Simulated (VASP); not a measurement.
Here is a VASP 6.6.1 calculation.

File POSCAR:

```
InSb3
1.0
    4.7800000000      0.0000000000      0.0000000000
    0.0000000000      4.7800000000      0.0000000000
    0.0000000000      0.0000000000      4.7800000000
In Sb
1 3
Direct
    0.0000000000      0.0000000000      0.0000000000
    0.0000000000      0.5000000000      0.5000000000
    0.5000000000      0.0000000000      0.5000000000
    0.5000000000      0.5000000000      0.0000000000
```

The input INCAR.step1:

```
PREC = Accurate
ENCUT = 550
ISMEAR = -1
SIGMA = 0.01
LREAL = F
LASPH = T
NELM = 120
GGA = PE
ALGO = Normal
EDIFF = 1E-5
LWAVE = T
LCHARG = F
GGA_COMPAT = F
IBRION = 2
ISIF = 3
EDIFFG = -0.005
NELMIN = 4
NSW = 100
```

File INCAR.step2:

```
PREC = Accurate
ENCUT = 550
EDIFF = 1E-7
ISMEAR = -1
SIGMA = 0.01
LREAL = F
LASPH = T
NELM = 120
ALGO = Normal
ISIF = 3
LWAVE = F
LCHARG = F
METAGGA = R2SCAN
LMIXTAU = T
IBRION = 2
NSW = 80
EDIFFG = -0.02
ISTART = 1
GGA_COMPAT = F
NELMIN = 4
```

File KPOINTS:

```
Automatic mesh
0
Gamma
  3 3 3
```

Potentials or basis: VASP PAW PBE potentials, release 64 (In_d, Sb).

Run with:

```console
$ cat potpaw_PBE.64/In_d/POTCAR potpaw_PBE.64/Sb/POTCAR > POTCAR
$ cp INCAR.step1 INCAR
$ mpirun -np 1 vasp_std > vasp.out
$ cp INCAR.step2 INCAR
$ mpirun -np 1 vasp_std > vasp.out
```

Q: Predict the band gap on the k mesh.

A: Zero (bands 14 and 15 overlap by 1.84 eV).

Q: Estimate the relaxed volume.

A: 27.06 Å³/atom.

Final structure:
```
In Sb
1.0
     4.76556    0.00000    0.00000
     0.00000    4.76556    0.00000
     0.00000    0.00000    4.76556
In Sb
1 3
Direct
  0.00000 0.00000 0.00000
  0.00000 0.50000 0.50000
  0.50000 0.00000 0.50000
  0.50000 0.50000 0.00000
```

Caveat: the k points lie up to 0.44 Å⁻¹ apart in the final cell, too coarse for converged energies and pressures of a metal; the PAW data sets were made with another functional, which shifts forces and pressure a little; spin-orbit coupling is left out, which moves the levels of the heavy elements.

The r2SCAN cell relaxation behind this (4 atoms in its input) took 2.9 min of wall time on one MPI rank of Intel Xeon 8481C. The host was shared with other jobs, which can slow a run.
